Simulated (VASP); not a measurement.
# TiAl3 (Immm) in VASP: a series of runs

TiAl3 is run at these levels: PBEsol; tasks: single point.

Everything below comes from runs of VASP 6.6.1. Logs are shortened: lines on timing, memory, paths and dates and some standing lists are left out, and cuts for length are marked.

### Step 1. The cell of the first run

The structure is orthorhombic, space group Immm (No. 71). The conventional cell has a = 3.816 Å, b = 3.968 Å, c = 8.554 Å, α = 90.00°, β = 90.00°, γ = 90.00°. Within 3.6 Å of Ti (site symmetry mmm) lie 12 Al at 2.75 to 2.92 Å. Al (site symmetry mmm) has 4 Ti at 2.75 Å and 8 Al at 2.87 to 2.92 Å within 3.6 Å. Within 3.6 Å of Al (site symmetry mm2) lie 8 Al at 2.75 to 2.92 Å and 4 Ti at 2.87 to 2.92 Å.

### Step 2. Single point, PBEsol (strain +0.0400 x Voigt [0, 1, 0, 0, 0, 0])

Input file INCAR:

```
ALGO = Fast ; EDIFF = 1E-6
ENCUT = 520 ; GGA = PS
ISIF = 2 ; ISMEAR = 0
LASPH = True ; LCHARG = True
LELF = True ; LREAL = False
LVHAR = True ; LWAVE = False
NBANDS = 18 ; NELM = 80
PREC = Accurate ; SIGMA = 0.15
```

Input file KPOINTS:

```
k-points
0
Gamma
  18 18 18
```

Input file POSCAR:

```
TiAl3
1.0
   -1.9077740733      1.9840850362      4.2769968076
    1.9077740733     -1.9840850362      4.2769968076
    1.9077740733      1.9840850362     -4.2769968076
Ti Al
1 3
Direct
    0.0000000000      0.0000000000      0.0000000000
    0.5000000000      0.5000000000      0.0000000000
    0.7500000000      0.2500000000      0.5000000000
    0.2500000000      0.7500000000      0.5000000000
```

Potentials or basis: VASP PAW PBE potentials, release 64 (Ti_sv, Al).

On the command line:

```bash
cat potpaw_PBE.64/Ti_sv/POTCAR potpaw_PBE.64/Al/POTCAR > POTCAR
mpirun -np 1 vasp_std > vasp.out
```

OUTCAR:

```text
EDIFF = 1E-6
   ENCUT = 520
   GGA = PS
   ISIF = 2
   ISMEAR = 0
   LASPH = True
   LREAL = False
   NELM = 80
   PREC = Accurate

 ion  position               nearest neighbor table
   1  0.000  0.000  0.000-   2 2.75   2 2.75   2 2.75   2 2.75   4 2.87   3 2.87   4 2.87   3 2.87
                             3 2.92   4 2.92   4 2.92   3 2.92
   2  0.500  0.500  0.000-   1 2.75   1 2.75   1 2.75   1 2.75   3 2.87   4 2.87   3 2.87   4 2.87
                             3 2.92   4 2.92   3 2.92   4 2.92
   3  0.750  0.250  0.500-   4 2.75   4 2.75   4 2.75   4 2.75   1 2.87   2 2.87   1 2.87   2 2.87
                             1 2.92   2 2.92   1 2.92   2 2.92
   4  0.250  0.750  0.500-   3 2.75   3 2.75   3 2.75   3 2.75   2 2.87   1 2.87   2 2.87   1 2.87
                             1 2.92   2 2.92   2 2.92   1 2.92

  LATTYP: Found a body centered orthorhombic cell.
 ALAT       =     3.8155481466
 B/A-ratio  =     1.0400000000
 C/A-ratio  =     2.2418780439

  Lattice vectors:

 A1 = (  -1.9077740733,   1.9840850362,   4.2769968076)
 A2 = (   1.9077740733,  -1.9840850362,   4.2769968076)
 A3 = (   1.9077740733,   1.9840850362,  -4.2769968076)

Analysis of symmetry for initial positions (statically):
=====================================================================
 Subroutine PRICEL returns:
 Original cell was already a primitive cell.

 Routine SETGRP: Setting up the symmetry group for a
 body centered orthorhombic supercell.

 Subroutine GETGRP returns: Found  8 space group operations
 (whereof  8 operations were pure point group operations)
 out of a pool of  8 trial point group operations.

The static configuration has the point symmetry D_2h.

Analysis of symmetry for dynamics (positions and initial velocities):
=====================================================================
 Subroutine PRICEL returns:
 Original cell was already a primitive cell.

 Routine SETGRP: Setting up the symmetry group for a
 body centered orthorhombic supercell.

 Subroutine GETGRP returns: Found  8 space group operations
 (whereof  8 operations were pure point group operations)
 out of a pool of  8 trial point group operations.

The dynamic configuration has the point symmetry D_2h.

 Subroutine INISYM returns: Found  8 space group operations
 (whereof  8 operations are pure point group operations),
 and found     1 'primitive' translations

----------------------------------------------------------------------------------------

                                     Primitive cell

  volume of cell :      64.7569

  direct lattice vectors                    reciprocal lattice vectors
    -1.907774073  1.984085036  4.276996808     0.000000000  0.252005328  0.116904459
     1.907774073 -1.984085036  4.276996808     0.262085541  0.000000000  0.116904459
     1.907774073  1.984085036 -4.276996808     0.262085541  0.252005328  0.000000000

  length of vectors
     5.086147564  5.086147564  5.086147564     0.277800896  0.286976451  0.363587013

  position of ions in fractional coordinates (direct lattice)
     0.000000000  0.000000000  0.000000000
     0.500000000  0.500000000  0.000000000
     0.750000000  0.250000000  0.500000000
     0.250000000  0.750000000  0.500000000

  ion indices of the primitive-cell ions
   primitive index   ion index
                 1           1
                 2           2
                 3           3
                 4           4

----------------------------------------------------------------------------------------

 KPOINTS: k-points

Automatic generation of k-mesh.
 Grid dimensions read from file:
 generate k-points for:   18   18   18

 Generating k-lattice:

  Cartesian coordinates                     Fractional coordinates (reciprocal lattice)
     0.000000000  0.014000296  0.006494692     0.055555556  0.000000000  0.000000000
     0.014560308  0.000000000  0.006494692    -0.000000000  0.055555556  0.000000000
     0.014560308  0.014000296  0.000000000    -0.000000000  0.000000000  0.055555556

  Length of vectors
     0.015433383  0.015943136  0.020199279

  Shift w.r.t. Gamma in fractional coordinates (k-lattice)
     0.000000000  0.000000000  0.000000000

 Subroutine IBZKPT returns following result:
 ===========================================

 Found    865 irreducible k-points:

 Following reciprocal coordinates:
            Coordinates               Weight
  0.000000  0.000000  0.000000      1.000000
  0.055556  0.000000  0.000000      4.000000
  0.111111  0.000000  0.000000      4.000000
  0.166667  0.000000  0.000000      4.000000
  0.222222 -0.000000  0.000000      4.000000
  0.277778  0.000000  0.000000      4.000000
[... 16 lines left out ...]
 -0.333333  0.055556  0.000000      8.000000
 -0.277778  0.055556 -0.000000      8.000000
 [... further k-points ...]
   k-points           NKPTS =    865   k-points in BZ     NKDIM =    865   number of bands    NBANDS=     18
   number of dos      NEDOS =    301   number of ions     NIONS =      4
   total plane-waves  NPLWV =  64000
   dimension x,y,z NGX =    40 NGY =   40 NGZ =   40
   dimension x,y,z NGXF=    80 NGYF=   80 NGZF=   80
   ions per type =               1   3
   NGX,Y,Z   is equivalent  to a cutoff of  13.07, 13.07, 13.07 a.u.
   NGXF,Y,Z  is equivalent  to a cutoff of  26.15, 26.15, 26.15 a.u.
 SYSTEM =  unknown system
   PREC   = accura    normal or accurate (medium, high low for compatibility)
   ISTART =      0    job   : 0-new  1-cont  2-samecut
   ICHARG =      2    charge: 1-file 2-atom 10-const
   ISPIN  =      1    spin polarized calculation?
   LNONCOLLINEAR =      F non collinear calculations
   LSORBIT =      F    spin-orbit coupling
   LASPH  =      T    aspherical Exc in radial PAW
   ENCUT  =  520.0 eV  38.22 Ry    6.18 a.u.   9.46  9.46  9.46*2*pi/ulx,y,z
   NELM   =     80;   NELMIN=  2; NELMDL= -5     # of ELM steps
   EDIFF  = 0.1E-05   stopping-criterion for ELM
   LREAL  =      F    real-space projection
   EDIFFG = 0.1E-04   stopping-criterion for IOM
   NSW    =      0    number of steps for IOM
   IBRION =     -1    ionic relax: 0-MD 1-quasi-New 2-CG
   NFREE  =      0    steps in history (QN), initial steepest desc. (CG)
   ISIF   =      2    stress and relaxation
   ISYM   =      2    0-nonsym 1-usesym 2-fastsym
   POTIM  = 0.5000    time-step for ionic-motion
   TEBEG  =    0.0;   TEEND  =   0.0 temperature during run
   PSTRESS=    0.0 pullay stress
   NELECT =      21.0000    total number of electrons
   NUPDOWN=      -1.0000    fix difference up-down
   EMIN   =  10.00;   EMAX   =-10.00  energy-range for DOS
   EFERMI =   0.00;   METHOD = LEGACY
   ISMEAR =     0;   SIGMA  =   0.15  broadening in eV -4-tet -1-fermi 0-gaus
   EFERMI_NEDOS =   21; number of points for ismear=-14 and -15
   IALGO  =     68    algorithm
   IMIX   =      4    mixing-type and parameters
     AMIX     =   0.40;   BMIX     =  1.00
     AMIX_MAG =   1.60;   BMIX_MAG =  1.00
  volume/ion in A,a.u.               =      16.19       109.25
  Fermi-wavevector in a.u.,A,eV,Ry     =   1.124741  2.125452 17.211947  1.265042
  Thomas-Fermi vector in A             =   2.261414
   LORBIT       =      0    0 simple, 1 ext, 2 COOP (PROOUT), +10 PAW based schemes
   GGA     = PS    functional components
   LHFCALC =     F    Hartree Fock is set to
   AEXX    =    0.0000 exact exchange contribution
   IVDW    =     0    specifies the selected vdW correction
   LEPSILON=     F    determine dielectric tensor
   LRPA    =     F    only Hartree local field effects (RPA)
 non-spin polarized calculation
 RMM-DIIS sequential band-by-band and
 Gauss-broadening in eV      SIGMA  =   0.15
  energy-cutoff  :      520.00
  volume of cell :       64.76
 maximum number of plane-waves:      1773
 NGX is ok and might be reduce to    40

 number of electron      21.0000001 magnetization

 Free energy of the ion-electron system (eV)
  ---------------------------------------------------
  ext. energy  EPLUGINS =         0.00000000
  ---------------------------------------------------
  free energy    TOTEN  =       -22.18054536 eV

  energy without entropy =      -22.15935815  energy(sigma->0) =      -22.16995176

 E-fermi :   7.9527     XC(G=0): -10.7376

 val. band max:        7.9497164513   @ k =   0.1111   0.4444   0.0556
 cond. band min:       7.9534331877   @ k =  -0.4444  -0.4444   0.1667
 fundamental gap:      0.0037167364
 Fermi energy:         7.9526793693

 k-point     1 :       0.0000    0.0000    0.0000
  band No.  band energies     occupation
      1     -48.3632      2.00000
      2     -24.7941      2.00000
      3     -24.7613      2.00000
      4     -24.6888      2.00000
      5      -1.9922      2.00000
      6       5.2482      2.00000
[... 10 lines left out ...]
     17      11.7023      0.00000
     18      11.7868      0.00000

 k-point     2 :       0.0556    0.0000    0.0000
  band No.  band energies     occupation
      1     -48.3631      2.00000
      2     -24.7947      2.00000
      3     -24.7613      2.00000
      4     -24.6888      2.00000
      5      -1.9559      2.00000
      6       5.0174      2.00000
[... 10 lines left out ...]
     17      11.7813      0.00000
     18      11.8052      0.00000

 k-point     3 :       0.1111    0.0000    0.0000
  band No.  band energies     occupation
      1     -48.3631      2.00000
      2     -24.7963      2.00000
      3     -24.7612      2.00000
      4     -24.6887      2.00000
      5      -1.8474      2.00000
      6       4.6911      2.00000
[... 10 lines left out ...]
     17      11.8258      0.00000
     18      12.2493      0.00000

 k-point     4 :       0.1667    0.0000    0.0000
  band No.  band energies     occupation
      1     -48.3630      2.00000
      2     -24.7988      2.00000
      3     -24.7611      2.00000
      4     -24.6887      2.00000
      5      -1.6677      2.00000
      6       4.3270      2.00000
[... 375 lines left out ...]
      4     -24.6882      2.00000
      5      -0.3266      2.00000
      6       2.1831      2.00000
[... 10 lines left out ...]
     17      12.8610      0.00000
     18      13.2989      0.00000

 k-point    23 :      -0.3333    0.0556    0.0000
  band No.  band energies     occupation
      1     -48.3625      2.00000
      2     -24.8081      2.00000
      3     -24.7613      2.00000
      4     -24.6883      2.00000
      5      -0.7557      2.00000
      6       2.8300      2.00000
[... 10 lines left out ...]
     17      12.6577      0.00000
     18      13.0855      0.00000

 k-point    24 :      -0.2778    0.0556   -0.0000
  band No.  band energies     occupation
      1     -48.3627      2.00000
      2     -24.8050      2.00000
      3     -24.7615      2.00000
      4     -24.6883      2.00000
      5      -1.1251      2.00000
      6       3.4735      2.00000
[... 10 lines left out ...]
     17      12.1514      0.00000
     18      13.1052      0.00000

 [... further k-points ...]
[... 5 lines left out ...]
  --------------------------------------------------------------------------------------
  -------------------------------------------------------------------------------------
  Total       -1.2013936     -2.9897552     -0.6517757      0.0000000      0.0000000      0.0000000
  in kB      -29.7241713    -73.9707577    -16.1258505      0.0000000      0.0000000      0.0000000
  external PRESSURE =     -39.9402599 kB  Pullay stress =       0.0000000 kB

 VOLUME and BASIS-vectors are now :
 -----------------------------------------------------------------------------
  energy-cutoff  :      520.00
  volume of cell :       64.76
      direct lattice vectors                 reciprocal lattice vectors
    -1.907774073  1.984085036  4.276996808     0.000000000  0.252005328  0.116904459
     1.907774073 -1.984085036  4.276996808     0.262085541  0.000000000  0.116904459
     1.907774073  1.984085036 -4.276996808     0.262085541  0.252005328  0.000000000

 POSITION                                       TOTAL-FORCE (eV/Angst)
 -----------------------------------------------------------------------------------
      0.00000      0.00000      0.00000        -0.000000     -0.000000     -0.000000
      0.00000      0.00000      4.27700        -0.000000     -0.000000      0.000000
     -0.00000      1.98409      2.13850        -0.000000      0.000000      0.026268
      1.90777     -0.00000      2.13850         0.000000     -0.000000     -0.026268
 -----------------------------------------------------------------------------------
    total drift:                               -0.000000     -0.000000      0.000000

  FREE ENERGIE OF THE ION-ELECTRON SYSTEM (eV)
  ---------------------------------------------------
  free  energy   TOTEN  =       -22.1805453616 eV

  energy  without entropy=      -22.1593581518  energy(sigma->0) =      -22.16995176
```

Run time: 42 min. Hardware: 1 thread of Intel Xeon Platinum 8488C (Sapphire Rapids), shared host; peak memory 1 GiB.

Results:

* Free energy: -22.1805 eV
* Pressure: -4.0 GPa
* Largest force: 0.026 eV/Å
* Band gap on the k mesh: zero (an odd number of electrons rules out a gap without spin polarisation)

Forces on the atoms (eV/Å):
```
Ti   0.000  0.000  0.000
Al   0.000  0.000  0.000
Al   0.000  0.000  0.026
Al   0.000  0.000 -0.026
```

Caveat: the cell differs from its parent crystal (strain +0.0400 x Voigt [0, 1, 0, 0, 0, 0]); the stress differs along the axes, from -7 to -2 GPa; the PAW data sets were made with another functional, which shifts forces and pressure a little.

### Step 3. Single point, PBEsol (strain -0.0400 x Voigt [0, 1, 0, 0, 0, 0])

Input file INCAR:

```
PREC = Accurate
ENCUT = 520
EDIFF = 1E-6
ISMEAR = 0
SIGMA = 0.15
LREAL = F
LASPH = T
NELM = 80
ALGO = Fast
ISIF = 2
LWAVE = F
LCHARG = T
GGA = PS
LELF = T
LVHAR = T
NBANDS = 18
```

Input file KPOINTS:

```
Automatic mesh
0
Gamma
  18 18 18
```

Input file POSCAR:

```
TiAl3
1.0
   -1.9077740733      1.8314631104      4.2769968076
    1.9077740733     -1.8314631104      4.2769968076
    1.9077740733      1.8314631104     -4.2769968076
Ti Al
1 3
Direct
    0.0000000000      0.0000000000      0.0000000000
    0.5000000000      0.5000000000      0.0000000000
    0.7500000000      0.2500000000      0.5000000000
    0.2500000000      0.7500000000      0.5000000000
```

Potentials or basis: VASP PAW PBE potentials, release 64 (Ti_sv, Al).

On the command line:

```bash
cat potpaw_PBE.64/Ti_sv/POTCAR potpaw_PBE.64/Al/POTCAR > POTCAR
mpirun -np 1 vasp_std > vasp.out
```

Run time: 32 min. Hardware: 1 thread of Intel Xeon 6975P-C (Granite Rapids), shared host; peak memory 0.95 GiB.

The run converged. Its results:

| Property | Result |
| --- | --- |
| Free energy | -22.1690 eV |
| Pressure | 5.2 GPa |
| Largest force | 0.027 eV/Å |
| Band gap on the k mesh | zero (an odd number of electrons rules out a gap without spin polarisation) |

Forces in eV/Å, atoms in the order of the input:
```
Ti   0.000  0.000  0.000
Al   0.000  0.000  0.000
Al   0.000  0.000 -0.027
Al   0.000  0.000  0.027
```

Stress tensor (GPa, compression positive):
```
4.42 0.00 0.00
0.00 8.80 0.00
0.00 0.00 2.27
```

Levels at points of the mesh, in eV from the Fermi level:
| k point | band 7 | band 8 | band 9 | band 10 | band 11 | band 12 | band 13 | band 14 | band 15 | band 16 |
| --- | --- | --- | --- | --- | --- | --- | --- | --- | --- | --- |
| (0.00, 0.00, 0.00) | -2.86 | -1.49 | -1.47 | -0.94 | 0.92 | 1.63 | 2.05 | 2.31 | 3.09 | 3.90 |
| (0.50, 0.00, 0.00) | -3.75 | -2.93 | -1.22 | -0.39 | 0.48 | 2.01 | 2.18 | 2.80 | 3.15 | 4.62 |
| (0.00, 0.50, 0.00) | -3.80 | -3.14 | -0.83 | -0.34 | 0.66 | 1.78 | 2.56 | 2.89 | 3.54 | 4.75 |
| (0.50, 0.50, 0.00) | -4.43 | -3.91 | -2.69 | -2.29 | -1.10 | 1.82 | 2.24 | 2.64 | 2.95 | 3.26 |
| (0.50, 0.50, 0.50) | -2.04 | -1.15 | -0.41 | -0.28 | 0.64 | 0.83 | 1.03 | 3.08 | 5.25 | 5.91 |

Caveat: the cell differs from its parent crystal (strain -0.0400 x Voigt [0, 1, 0, 0, 0, 0]); the stress differs along the axes, from 2 to 9 GPa; the PAW data sets were made with another functional, which shifts forces and pressure a little.
